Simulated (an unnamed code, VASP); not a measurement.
As2CO3 in VASP and in the unnamed code

INCAR

```
SYSTEM = As2CO3
PREC = Accurate
ENCUT = 600
EDIFF = 1E-6
ISMEAR = 0
SIGMA = 0.1
LREAL = .False.
LASPH = .True.
NELM = 100
ALGO = Fast
ISIF = 3
LWAVE = .False.
LCHARG = .False.
GGA = PE
IBRION = 2
NSW = 100
EDIFFG = -0.01
```

The input KPOINTS:

```
regular mesh
0
Gamma
  12 12 8
  0 0 0
```

Contents of POSCAR:

```
As2CO3
1.0
    4.0873211587      0.0000000000      0.0000000000
   -2.0436605794      3.5397239569      0.0000000000
    0.0000000000      0.0000000000      4.4156570130
As C O
2 1 3
Direct
    0.6666666667      0.3333333333      0.7292929071
    0.3333333333      0.6666666667      0.2707070929
    0.0000000000      0.0000000000      0.0000000000
    0.0000000000      0.0000000000      0.5000000000
    0.6666666667      0.3333333333      0.3259174249
    0.3333333333      0.6666666667      0.6740825751
```

Input for the unnamed code:

```yaml
crystal:
  lattice:
    - [4.0873211587, 0.0, 0.0]
    - [-2.0436605794, 3.5397239569, 0.0]
    - [0.0, 0.0, 4.415657013]
  atoms:
    - { symbol: As, position: [0.6666666667, 0.3333333333, 0.7292929071] }
    - { symbol: As, position: [0.3333333333, 0.6666666667, 0.2707070929] }
    - { symbol: C, position: [0.0, 0.0, 0.0] }
    - { symbol: O, position: [0.0, 0.0, 0.5] }
    - { symbol: O, position: [0.6666666667, 0.3333333333, 0.3259174249] }
    - { symbol: O, position: [0.3333333333, 0.6666666667, 0.6740825751] }
basis:
  ecutwfc: 420
kpoints:
  mp_grid: { grid: [12, 12, 8] }
hamiltonian:
  xc: pbe
scf:
  occupations: { method: gaussian, width: 0.1 }
output:
  forces: true
  stress: true
  eigenvalues: true
relax:
  adjacent_minimum: "off"
  f_tol: 0.01
  max_steps: 80
  cell: { stress_tol: 0.05 }
```

Change from the starting cell: species swapped into the Li3NdSb2 type (P-3m1, No. 164).

Alike in both runs: task relaxation of cell and atoms; functional PBE; k mesh 12 × 12 × 8; occupations gaussian, width 0.1 eV; no spin polarisation.

|  | VASP | unnamed code |
| --- | --- | --- |
| version | VASP 6.6.1 | unnamed code |
| potentials or method | VASP PAW PBE potentials, release 64 (As, C, O) | scalar-relativistic, plane waves, PAW |
| plane-wave cutoff (eV) | 600 | 420 |
| valence electrons in the cell | 32 | 52 |

```csv
,VASP,unnamed code,unnamed code less VASP
"gap on the k mesh at the Fermi level, each at its own relaxed structure (eV)",none,none,-
relaxed volume (Å³/atom),10.56,10.64,+0.079
relaxed length of the cell vector where the two differ most in proportion (Å),4.074,4.092,+0.0184
```

A gap of «none» marks a metal or a gap that the smearing closes. VASP's potentials hold 32 valence electrons a cell and the unnamed code's 52, so a difference there can come from the potentials and not from the codes.

Time and hardware:

- unnamed code: 175 s of wall time on 1 thread of an Arm Neoverse N1, started by `dft run input.yaml --threads 1 --pin off --max-ram 2560MiB --backend cpu --events-out ev --progress --plain --runs-dir out`.

Each time is that of a single run on a shared host, so it is rough. The unnamed code's time covers its whole relaxation, of 7 steps. The unnamed code was a development build. These times show the scale of the cost.
